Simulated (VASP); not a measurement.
Set up this calculation in VASP 6.6.1, as the native input.

```yaml
Task: electric field gradients
Functional: PBE
Potentials_or_basis: VASP PAW PBE potentials, release 64 (Cs_sv, Tl_d, Cl)
Cutoff: 520 eV
k_mesh: 3 × 3 × 3
Occupations: fermi-dirac, width 0.02 eV
Spin: no spin polarisation
Dipole_correction: no
Further_INCAR_settings: LREAL = Auto; ALGO = Normal; EDIFF = 1e-08; NBANDS = 136
```

The structure of Cs3Tl2Cl9 lies in POSCAR:

```
Cs3Tl2Cl9
1.0
    6.4667376742      3.7335727370      6.1793783479
   -6.4667376742      3.7335727370      6.1793783479
    0.0000000000     -7.4671454740      6.1793783479
Cs Tl Cl
6 4 18
Direct
    0.0878608800      0.4121391200      0.7500000000
    0.7500000000      0.0878608800      0.4121391200
    0.4121391200      0.7500000000      0.0878608800
    0.9121391200      0.5878608800      0.2500000000
    0.2500000000      0.9121391200      0.5878608800
    0.5878608800      0.2500000000      0.9121391200
    0.6491803900      0.6491803900      0.6491803900
    0.3508196100      0.3508196100      0.3508196100
    0.1491803900      0.1491803900      0.1491803900
    0.8508196100      0.8508196100      0.8508196100
    0.5938936100      0.9061063900      0.7500000000
    0.7500000000      0.5938936100      0.9061063900
    0.9061063900      0.7500000000      0.5938936100
    0.4061063900      0.0938936100      0.2500000000
    0.2500000000      0.4061063900      0.0938936100
    0.0938936100      0.2500000000      0.4061063900
    0.4160452600      0.5869422400      0.7640557500
    0.7640557500      0.4160452600      0.5869422400
    0.5869422400      0.7640557500      0.4160452600
    0.5839547400      0.4130577600      0.2359442500
    0.2359442500      0.5839547400      0.4130577600
    0.4130577600      0.2359442500      0.5839547400
    0.2640557500      0.0869422400      0.9160452600
    0.0869422400      0.9160452600      0.2640557500
    0.9160452600      0.2640557500      0.0869422400
    0.7359442500      0.9130577600      0.0839547400
    0.9130577600      0.0839547400      0.7359442500
    0.0839547400      0.7359442500      0.9130577600
```

One way to write it, as run:

INCAR

```
PREC = Accurate
ENCUT = 520
EDIFF = 1E-8
ISMEAR = -1
SIGMA = 0.02
LREAL = Auto
LASPH = True
NELM = 60
ALGO = Normal
ISIF = 2
LWAVE = False
LCHARG = False
GGA = PE
LEFG = True
NBANDS = 136
KPAR = 4
```

KPOINTS

```
Automatic mesh
0
Gamma
  3 3 3
```

Potentials or basis: VASP PAW PBE potentials, release 64 (Cs_sv, Tl_d, Cl).

The run is started by

```bash
$ cat potpaw_PBE.64/Cs_sv/POTCAR potpaw_PBE.64/Tl_d/POTCAR potpaw_PBE.64/Cl/POTCAR > POTCAR
$ mpirun -np 4 vasp_std > vasp.out
```

Results of the run:

| Quantity | Value |
| --- | --- |
| Pressure | 1.2 GPa |
| Largest force | 0.157 eV/Å |
| Band gap on the k mesh | 2.25 eV (least direct gap 2.27 eV) |
| Largest electric field gradient by atom | Cs +12.0; Tl +118.4; Cl -99.0, +178.0 (each value once) V/Å² |

Caveat: without QUAD_EFG the Cq values of the log hold for a quadrupole moment of 1 mb, not for the nuclei; spin-orbit coupling is left out, which moves the levels of the heavy elements.

It took 7.7 min on 4 MPI ranks on AMD EPYC 7R13 Processor (Zen 3), on a shared host, peak memory 1 GiB a rank.
